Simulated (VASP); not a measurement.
Fe:

```
CELL_PARAMETERS angstrom
-1.43401 1.43401 1.43401
1.43401 -1.43401 1.43401
1.43401 1.43401 -1.43401
ATOMIC_POSITIONS crystal
Fe 0.00000 0.00000 0.00000
```

Base run:

```yaml
Program: VASP 6.6.1
Functional: r2SCAN
Potentials_or_basis: VASP PAW PBE potentials, release 64 (Fe)
Cutoff: 660 eV
k_mesh: 12 × 12 × 12
Occupations: fermi-dirac, width 0.1 eV
Spin: no spin polarisation
```

Its results: band gap on the k mesh zero (bands 4 and 5 overlap by 1.80 eV); pressure -30.4 GPa.

Question: The run is repeated on the same cell with these changes: k mesh from 12 × 12 × 12 to 6 × 6 × 6. What comes out?

Answer: Band gap on the k mesh zero (bands 4 and 5 overlap by 1.82 eV); pressure -29.1 GPa.

Caveats: some runs use coarse meshes; the PAW data sets were made with another functional, which shifts forces and pressure a little; the run has no spin polarisation; the cell stands under tension (at least some runs).

Timing: of two timed runs behind this (r2SCAN single point), the shorter needed 19 s of wall time and the longer 40 s, on one MPI rank of Intel Xeon (Emerald Rapids). Launch command: `mpirun -np 1 vasp_std > vasp.out`. The hosts were shared with other jobs, which can slow a run.
